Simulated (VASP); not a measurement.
# CdS (F-43m) in VASP: further runs

The runs below take CdS through relaxation of cell and atoms, single point, with PBE+D3(BJ).

Program: VASP 6.6.1. These are calculated values, not measurements. Logs are shortened: lines on timing, memory, paths and dates and some standing lists are left out, and cuts for length are marked.

## (1) The cell of the first run

The structure is cubic, space group F-43m (No. 216). Conventional cell: a = 5.920 Å, b = 5.920 Å, c = 5.920 Å, α = 90.00°, β = 90.00°, γ = 90.00°. Cd (site symmetry -43m) has 4 S at 2.56 Å within 3.4 Å. S (site symmetry -43m) has 4 Cd at 2.56 Å within 3.4 Å.

## (2) Relaxation of cell and atoms, PBE+D3(BJ)

Contents of INCAR:

```
SYSTEM = CdS
  PREC = Accurate
  ENCUT = 500
  EDIFF = 1E-7
  ISMEAR = 0
  SIGMA = 0.02
  LREAL = .False.
  LASPH = .True.
  NELM = 120
  ALGO = Normal
  ISIF = 3
  LWAVE = .False.
  LCHARG = .False.
  GGA = PE
  IVDW = 12
  IBRION = 2
  NSW = 70
  EDIFFG = -0.02
  GGA_COMPAT = .False.
  NELMIN = 4
```

Contents of KPOINTS:

```
Automatic mesh
0
Gamma
  8 8 8
  0 0 0
```

Contents of POSCAR:

```
CdS
1.0
    0.0000000000      2.9601810180      2.9601810180
    2.9601810180      0.0000000000      2.9601810180
    2.9601810180      2.9601810180      0.0000000000
Cd S
1 1
Direct
    0.0000000000      0.0000000000      0.0000000000
    0.7500000000      0.7500000000      0.7500000000
```

Potentials or basis: VASP PAW PBE potentials, release 64 (Cd, S).

Run with:

```console
cat potpaw_PBE.64/Cd/POTCAR potpaw_PBE.64/S/POTCAR > POTCAR
mpirun -np 1 vasp_std > vasp.out
```

OUTCAR:

```text
SYSTEM = CdS
   PREC = Accurate
   ENCUT = 500
   EDIFF = 1E-7
   ISMEAR = 0
   LREAL = .False.
   LASPH = .True.
   NELM = 120
   ISIF = 3
   GGA = PE
   IVDW = 12
   IBRION = 2
   NSW = 70
   EDIFFG = -0.02
   NELMIN = 4
 IVDW          = 12

 ion  position               nearest neighbor table
   1  0.000  0.000  0.000-   2 2.56   2 2.56   2 2.56   2 2.56
   2  0.750  0.750  0.750-   1 2.56   1 2.56   1 2.56   1 2.56

  LATTYP: Found a face centered cubic cell.
 ALAT       =     5.9203620360

  Lattice vectors:

 A1 = (   0.0000000000,   2.9601810180,   2.9601810180)
 A2 = (   2.9601810180,   0.0000000000,   2.9601810180)
 A3 = (   2.9601810180,   2.9601810180,   0.0000000000)

Analysis of symmetry for initial positions (statically):
=====================================================================
 Subroutine PRICEL returns:
 Original cell was already a primitive cell.

 Routine SETGRP: Setting up the symmetry group for a
 face centered cubic supercell.

 Subroutine GETGRP returns: Found 24 space group operations
 (whereof 24 operations were pure point group operations)
 out of a pool of 48 trial point group operations.

The static configuration has the point symmetry T_d .

Analysis of symmetry for dynamics (positions and initial velocities):
=====================================================================
 Subroutine PRICEL returns:
 Original cell was already a primitive cell.

 Routine SETGRP: Setting up the symmetry group for a
 face centered cubic supercell.

 Subroutine GETGRP returns: Found 24 space group operations
 (whereof 24 operations were pure point group operations)
 out of a pool of 48 trial point group operations.

The dynamic configuration has the point symmetry T_d .

 Subroutine INISYM returns: Found 24 space group operations
 (whereof 24 operations are pure point group operations),
 and found     1 'primitive' translations

----------------------------------------------------------------------------------------

                                     Primitive cell

  volume of cell :      51.8782

  direct lattice vectors                    reciprocal lattice vectors
     0.000000000  2.960181018  2.960181018    -0.168908589  0.168908589  0.168908589
     2.960181018  0.000000000  2.960181018     0.168908589 -0.168908589  0.168908589
     2.960181018  2.960181018  0.000000000     0.168908589  0.168908589 -0.168908589

  length of vectors
     4.186328143  4.186328143  4.186328143     0.292558259  0.292558259  0.292558259

  position of ions in fractional coordinates (direct lattice)
     0.000000000  0.000000000  0.000000000
     0.750000000  0.750000000  0.750000000

  ion indices of the primitive-cell ions
   primitive index   ion index
                 1           1
                 2           2

----------------------------------------------------------------------------------------

 KPOINTS: Automatic mesh

Automatic generation of k-mesh.
 Grid dimensions read from file:
 generate k-points for:    8    8    8

 Generating k-lattice:

  Cartesian coordinates                     Fractional coordinates (reciprocal lattice)
    -0.021113574  0.021113574  0.021113574     0.125000000  0.000000000  0.000000000
     0.021113574 -0.021113574  0.021113574     0.000000000  0.125000000  0.000000000
     0.021113574  0.021113574 -0.021113574     0.000000000  0.000000000  0.125000000

  Length of vectors
     0.036569782  0.036569782  0.036569782

  Shift w.r.t. Gamma in fractional coordinates (k-lattice)
     0.000000000  0.000000000  0.000000000

 Subroutine IBZKPT returns following result:
 ===========================================

 Found     29 irreducible k-points:

 Following reciprocal coordinates:
            Coordinates               Weight
  0.000000  0.000000  0.000000      1.000000
  0.125000  0.000000  0.000000      8.000000
  0.250000  0.000000  0.000000      8.000000
  0.375000  0.000000  0.000000      8.000000
  0.500000  0.000000  0.000000      4.000000
  0.125000  0.125000  0.000000      6.000000
[... 16 lines left out ...]
  0.500000  0.250000  0.125000     48.000000
 -0.375000  0.250000  0.125000     24.000000
 [... further k-points ...]
   k-points           NKPTS =     29   k-points in BZ     NKDIM =     29   number of bands    NBANDS=     13
   number of dos      NEDOS =    301   number of ions     NIONS =      2
   total plane-waves  NPLWV =  32768
   dimension x,y,z NGX =    32 NGY =   32 NGZ =   32
   dimension x,y,z NGXF=    64 NGYF=   64 NGZF=   64
   ions per type =               1   1
   NGX,Y,Z   is equivalent  to a cutoff of  12.71, 12.71, 12.71 a.u.
   NGXF,Y,Z  is equivalent  to a cutoff of  25.42, 25.42, 25.42 a.u.
 SYSTEM =  CdS
   PREC   = accura    normal or accurate (medium, high low for compatibility)
   ISTART =      0    job   : 0-new  1-cont  2-samecut
   ICHARG =      2    charge: 1-file 2-atom 10-const
   ISPIN  =      1    spin polarized calculation?
   LNONCOLLINEAR =      F non collinear calculations
   LSORBIT =      F    spin-orbit coupling
   LASPH  =      T    aspherical Exc in radial PAW
   ENCUT  =  500.0 eV  36.75 Ry    6.06 a.u.   7.63  7.63  7.63*2*pi/ulx,y,z
   NELM   =    120;   NELMIN=  4; NELMDL= -5     # of ELM steps
   EDIFF  = 0.1E-06   stopping-criterion for ELM
   LREAL  =      F    real-space projection
   EDIFFG = -.2E-01   stopping-criterion for IOM
   NSW    =     70    number of steps for IOM
   IBRION =      2    ionic relax: 0-MD 1-quasi-New 2-CG
   NFREE  =      1    steps in history (QN), initial steepest desc. (CG)
   ISIF   =      3    stress and relaxation
   ISYM   =      2    0-nonsym 1-usesym 2-fastsym
   POTIM  = 0.5000    time-step for ionic-motion
   TEBEG  =    0.0;   TEEND  =   0.0 temperature during run
   PSTRESS=    0.0 pullay stress
   NELECT =      18.0000    total number of electrons
   NUPDOWN=      -1.0000    fix difference up-down
   EMIN   =  10.00;   EMAX   =-10.00  energy-range for DOS
   EFERMI =   0.00;   METHOD = LEGACY
   ISMEAR =     0;   SIGMA  =   0.02  broadening in eV -4-tet -1-fermi 0-gaus
   EFERMI_NEDOS =   21; number of points for ismear=-14 and -15
   IALGO  =     38    algorithm
   IMIX   =      4    mixing-type and parameters
     AMIX     =   0.40;   BMIX     =  1.00
     AMIX_MAG =   1.60;   BMIX_MAG =  1.00
  volume/ion in A,a.u.               =      25.94       175.05
  Fermi-wavevector in a.u.,A,eV,Ry     =   1.150370  2.173883 18.005273  1.323350
  Thomas-Fermi vector in A             =   2.287034
   LORBIT       =      0    0 simple, 1 ext, 2 COOP (PROOUT), +10 PAW based schemes
   GGA     = PE    functional components
   LHFCALC =     F    Hartree Fock is set to
   AEXX    =    0.0000 exact exchange contribution
   IVDW    =    12    specifies the selected vdW correction
   LEPSILON=     F    determine dielectric tensor
   LRPA    =     F    only Hartree local field effects (RPA)
 conjugate gradient relaxation of ions
 non-spin polarized calculation
 Gauss-broadening in eV      SIGMA  =   0.02
  energy-cutoff  :      500.00
  volume of cell :       51.88
 maximum number of plane-waves:      1363
 NGX is ok and might be reduce to    32

--------------------------------------- Ionic step        1  -------------------------------------------

 number of electron      18.0000002 magnetization

 Free energy of the ion-electron system (eV)
  ---------------------------------------------------
  ext. energy  EPLUGINS =         0.00000000
  ---------------------------------------------------
  free energy    TOTEN  =        -6.14669925 eV

  energy without entropy =       -6.14669925  energy(sigma->0) =       -6.14669925

------------------------ aborting loop because EDIFF is reached ----------------------------------------

 Edisp (eV)   -0.58310

 E8    (eV) :    -0.2372

  FORCE on cell =-STRESS in cart. coord.  units (eV):
  Direction    XX          YY          ZZ          XY          YZ          ZX
  --------------------------------------------------------------------------------------
  -------------------------------------------------------------------------------------
  Total      -0.51259    -0.51259    -0.51259     0.00000     0.00000     0.00000
  in kB     -15.83060   -15.83060   -15.83060     0.00000     0.00000     0.00000
  external pressure =      -15.83 kB  Pullay stress =        0.00 kB

 VOLUME and BASIS-vectors are now :
 -----------------------------------------------------------------------------
  energy-cutoff  :      500.00
  volume of cell :       51.88
      direct lattice vectors                 reciprocal lattice vectors
     0.000000000  2.960181018  2.960181018    -0.168908589  0.168908589  0.168908589
     2.960181018  0.000000000  2.960181018     0.168908589 -0.168908589  0.168908589
     2.960181018  2.960181018  0.000000000     0.168908589  0.168908589 -0.168908589
[... 41 lines left out ...]
 POSITION                                       TOTAL-FORCE (eV/Angst)
 -----------------------------------------------------------------------------------
      5.84716      2.92358      2.92358         0.000000      0.000000      0.000000
      4.38537      4.38537      4.38537        -0.000000     -0.000000     -0.000000
 -----------------------------------------------------------------------------------
    total drift:                               -0.000000     -0.000000     -0.000000

  FREE ENERGIE OF THE ION-ELECTRON SYSTEM (eV)
  ---------------------------------------------------
  free  energy   TOTEN  =        -6.7365623180 eV

  energy  without entropy=       -6.7365623180  energy(sigma->0) =       -6.73656232

--------------------------------------- Ionic step        3  -------------------------------------------

 number of electron      18.0000005 magnetization

 Free energy of the ion-electron system (eV)
  ---------------------------------------------------
  ext. energy  EPLUGINS =         0.00000000
  ---------------------------------------------------
  free energy    TOTEN  =        -6.13486885 eV

  energy without entropy =       -6.13486885  energy(sigma->0) =       -6.13486885

 E-fermi :   1.3222     XC(G=0):  -9.0754

 val. band max:        1.1791899837   @ k =   0.0000   0.0000   0.0000
 cond. band min:       2.2939416921   @ k =   0.0000   0.0000   0.0000
 fundamental gap:      1.1147517084
 Fermi energy:         1.3221552610

 k-point     1 :       0.0000    0.0000    0.0000
  band No.  band energies     occupation
      1     -11.0942      2.00000
      2      -6.4924      2.00000
      3      -6.4924      2.00000
      4      -6.4924      2.00000
      5      -6.0339      2.00000
      6      -6.0339      2.00000
      7       1.1792      2.00000
      8       1.1792      2.00000
      9       1.1792      2.00000
     10       2.2939      0.00000
     11       7.7287      0.00000
     12       7.7287      0.00000
     13       7.7287      0.00000

 k-point     2 :       0.1250    0.0000    0.0000
  band No.  band energies     occupation
      1     -11.0342      2.00000
      2      -6.4708      2.00000
      3      -6.4708      2.00000
      4      -6.4392      2.00000
      5      -6.0349      2.00000
      6      -6.0349      2.00000
      7       0.1646      2.00000
      8       1.0610      2.00000
      9       1.0610      2.00000
     10       3.1314      0.00000
     11       7.4671      0.00000
[... 339 lines left out ...]
 k-point    24 :      -0.3750    0.2500    0.1250
  band No.  band energies     occupation
      1     -10.6210      2.00000
      2      -6.3347      2.00000
      3      -6.2986      2.00000
      4      -6.0578      2.00000
      5      -6.0082      2.00000
      6      -5.5585      2.00000
      7      -2.8477      2.00000
      8      -0.7056      2.00000
      9      -0.0043      2.00000
     10       5.5165      0.00000
     11       7.0126      0.00000
     12       8.3806      0.00000
     13       9.5252      0.00000

 [... further k-points ...]

------------------------ aborting loop because EDIFF is reached ----------------------------------------

 Edisp (eV)   -0.60239

 E8    (eV) :    -0.2453

  FORCE on cell =-STRESS in cart. coord.  units (eV):
  Direction    XX          YY          ZZ          XY          YZ          ZX
  --------------------------------------------------------------------------------------
  -------------------------------------------------------------------------------------
  Total       0.00085     0.00085     0.00085    -0.00000     0.00000     0.00000
  in kB       0.02691     0.02691     0.02691    -0.00000     0.00000     0.00000
  external pressure =        0.03 kB  Pullay stress =        0.00 kB

 VOLUME and BASIS-vectors are now :
 -----------------------------------------------------------------------------
  energy-cutoff  :      500.00
  volume of cell :       50.41
      direct lattice vectors                 reciprocal lattice vectors
     0.000000000  2.931992023  2.931992023    -0.170532524  0.170532524  0.170532524
     2.931992023  0.000000000  2.931992023     0.170532524 -0.170532524  0.170532524
     2.931992023  2.931992023  0.000000000     0.170532524  0.170532524 -0.170532524

 POSITION                                       TOTAL-FORCE (eV/Angst)
 -----------------------------------------------------------------------------------
      0.00000      0.00000      0.00000        -0.000000     -0.000000     -0.000000
      4.39799      4.39799      4.39799         0.000000      0.000000      0.000000
 -----------------------------------------------------------------------------------
    total drift:                               -0.000000     -0.000000     -0.000000

  FREE ENERGIE OF THE ION-ELECTRON SYSTEM (eV)
  ---------------------------------------------------
  free  energy   TOTEN  =        -6.7372600370 eV

  energy  without entropy=       -6.7372600370  energy(sigma->0) =       -6.73726004

 reached required accuracy - stopping structural energy minimisation
```

Wall time 31 s (1 thread of Intel Xeon (Emerald Rapids), shared host); peak memory 0.2 GiB.

Results:

- Free energy: -6.7373 eV
- Relaxed volume: 25.21 Å³/atom
- Relaxed cell: a = 4.146 Å, b = 4.146 Å, c = 4.146 Å, α = 60.00°, β = 60.00°, γ = 60.00°
- Space group after relaxing (to 0.1 Å): F-43m (No. 216)
- Energy gained by relaxing: 3.7 meV/atom
- Ionic steps: 3
- Pressure after relaxing: 0.0 GPa
- Band gap on the k mesh: 1.11 eV
- Dispersion energy per atom: -0.301 eV

Step by step:
| step | energy change (eV) | largest force (eV/Å) | pressure (GPa) | volume (Å³) |
| --- | --- | --- | --- | --- |
| 1 | 0.0000 | 0.0000 | -1.58 | 51.88 |
| 2 | -0.0068 | 0.0000 | 0.53 | 49.98 |
| 3 | -0.0075 | 0.0000 | 0.00 | 50.41 |

Final structure:
```
CELL_PARAMETERS angstrom
0.00000 2.93199 2.93199
2.93199 0.00000 2.93199
2.93199 2.93199 0.00000
ATOMIC_POSITIONS crystal
Cd 0.00000 0.00000 0.00000
S 0.75000 0.75000 0.75000
```

Levels at points of the mesh, in eV from the valence-band top:
| k point | band 5 | band 6 | band 7 | band 8 | band 9 | band 10 | band 11 | band 12 | band 13 |
| --- | --- | --- | --- | --- | --- | --- | --- | --- | --- |
| (0.00, 0.00, 0.00) | -7.21 | -7.21 | 0.00 | 0.00 | 0.00 | 1.11 | 6.55 | 6.55 | 6.55 |
| (0.50, 0.00, 0.00) | -7.18 | -6.85 | -4.31 | -0.73 | -0.73 | 2.99 | 7.01 | 7.01 | 7.43 |
| (0.50, 0.50, 0.00) | -7.13 | -6.78 | -3.88 | -1.82 | -1.82 | 3.58 | 4.33 | 9.17 | 10.69 |

A hybrid or GW would open this gap; PBE tends to underestimate it.

## (3) Single point, PBE+D3(BJ)

This run uses another cell than the first one, of 25.04 Å³/atom.

Contents of INCAR:

```
SYSTEM = CdS
PREC     = Accurate       ! precision mode
ENCUT    = 500            ! plane-wave cutoff, eV
EDIFF    = 1E-6           ! SCF threshold, eV
ISMEAR   = 0              ! smearing method
SIGMA    = 0.02           ! smearing width, eV
LREAL    = .FALSE.        ! projectors in reciprocal space
LASPH    = .TRUE.         ! aspherical terms in the spheres
NELM     = 120            ! most SCF steps
ALGO     = Normal         ! electronic algorithm
ISIF     = 2              ! what is computed and relaxed
LWAVE    = .FALSE.        ! write WAVECAR
LCHARG   = .FALSE.        ! write CHGCAR
GGA      = PE             ! functional
IVDW     = 12             ! dispersion correction
NBANDS   = 16             ! bands
GGA_COMPAT= .FALSE.
```

Contents of KPOINTS:

```
regular mesh
0
G
  8 8 8
  0 0 0
```

Contents of POSCAR:

```
CdS
1.0
    0.0000000000      2.9257710443      2.9257710443
    2.9257710443      0.0000000000      2.9257710443
    2.9257710443      2.9257710443      0.0000000000
Cd S
1 1
Direct
    0.0000000000      0.0000000000      0.0000000000
    0.7500000000      0.7500000000      0.7500000000
```

Potentials or basis: VASP PAW PBE potentials, release 64 (Cd, S).

Run with:

```console
cat potpaw_PBE.64/Cd/POTCAR potpaw_PBE.64/S/POTCAR > POTCAR
mpirun -np 1 vasp_std > vasp.out
```

OUTCAR:

```text
SYSTEM = CdS
   PREC = Accurate
   ENCUT = 500
   EDIFF = 1E-6
   ISMEAR = 0
   LREAL = .FALSE.
   LASPH = .TRUE.
   NELM = 120
   ISIF = 2
   GGA = PE
   IVDW = 12
 IVDW          = 12

 ion  position               nearest neighbor table
   1  0.000  0.000  0.000-   2 2.53   2 2.53   2 2.53   2 2.53
   2  0.750  0.750  0.750-   1 2.53   1 2.53   1 2.53   1 2.53

  LATTYP: Found a face centered cubic cell.
 ALAT       =     5.8515420886

  Lattice vectors:

[... 641 lines left out ...]
 [... further k-points ...]

------------------------ aborting loop because EDIFF is reached ----------------------------------------

 Edisp (eV)   -0.60675

 E8    (eV) :    -0.2472

  FORCE on cell =-STRESS in cart. coord.  units (eV):
  Direction    XX          YY          ZZ          XY          YZ          ZX
  --------------------------------------------------------------------------------------
  -------------------------------------------------------------------------------------
  Total       0.11712     0.11712     0.11712     0.00000     0.00000     0.00000
  in kB       3.74626     3.74626     3.74626     0.00000     0.00000     0.00000
  external pressure =        3.75 kB  Pullay stress =        0.00 kB

 VOLUME and BASIS-vectors are now :
 -----------------------------------------------------------------------------
  energy-cutoff  :      500.00
  volume of cell :       50.09
      direct lattice vectors                 reciprocal lattice vectors
     0.000000000  2.925771044  2.925771044    -0.170895122  0.170895122  0.170895122
     2.925771044  0.000000000  2.925771044     0.170895122 -0.170895122  0.170895122
     2.925771044  2.925771044  0.000000000     0.170895122  0.170895122 -0.170895122

 POSITION                                       TOTAL-FORCE (eV/Angst)
 -----------------------------------------------------------------------------------
      0.00000      0.00000      0.00000        -0.000000     -0.000000     -0.000000
      4.38866      4.38866      4.38866         0.000000      0.000000      0.000000
 -----------------------------------------------------------------------------------
    total drift:                               -0.000000     -0.000000      0.000000

  FREE ENERGIE OF THE ION-ELECTRON SYSTEM (eV)
  ---------------------------------------------------
  free  energy   TOTEN  =        -6.7365723518 eV

  energy  without entropy=       -6.7365723518  energy(sigma->0) =       -6.73657235
```

Run time: 22 s. Hardware: 1 thread of Intel Xeon 8481C, shared host; peak memory 0.18 GiB.

Results:

```yaml
Free_energy: -6.7366 eV
Pressure: 0.4 GPa
Band_gap_on_the_k_mesh: 1.13 eV
Dispersion_energy_per_atom: -0.303 eV
```
